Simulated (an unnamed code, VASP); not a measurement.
# Two plane-wave programs on Sn2PbO2

```
CELL_PARAMETERS angstrom
4.15791 0.00000 0.00000
0.00000 4.15791 0.00000
0.00000 0.00000 6.47350
ATOMIC_POSITIONS crystal
Sn 0.50000 0.50000 0.50000
Sn 0.00000 0.00000 0.00000
Pb 0.00000 0.00000 0.50000
O 0.50000 0.50000 0.19139
O 0.50000 0.50000 0.80861
```

Alike in both runs: functional PBE; k mesh 10 × 10 × 6; occupations gaussian, width 0.1 eV; no spin polarisation.

The unnamed code relaxed the structure, and its values are those at the end. VASP's run is a single point on that final structure, the one shown.

|  | VASP | unnamed code |
| --- | --- | --- |
| version | VASP 6.6.1 | unnamed code |
| potentials or method | VASP PAW PBE potentials, release 64 (Sn_d, Pb_d, O) | scalar-relativistic, plane waves, PAW |
| plane-wave cutoff (eV) | 520 | 420 |
| valence electrons in the cell | 54 | 54 |

|  | VASP | unnamed code | unnamed code less VASP |
| --- | --- | --- | --- |
| gap on the k mesh at the Fermi level (eV) | none | none | - |
| pressure (GPa) | 0.1 | 0.0 | -0.06 |
| rms of the force components (eV/Å) | 0.035 | 0.003 | -0.0323 |

A gap of «none» marks a metal or a gap that the smearing closes.

Spin-orbit coupling is off throughout.

How long it took:

- unnamed code: 104 s of wall time on 1 thread of an Intel Xeon Platinum 8259CL (Skylake/Cascade Lake), started by `dft run input.yaml --threads 1 --pin off --max-ram 2560MiB --backend cpu --events-out ev --progress --plain --runs-dir out`.

Each time is that of a single run on a shared host, so it is rough. The unnamed code's time covers its whole relaxation, of 4 steps. The unnamed code was a development build. These times show the scale of the cost.
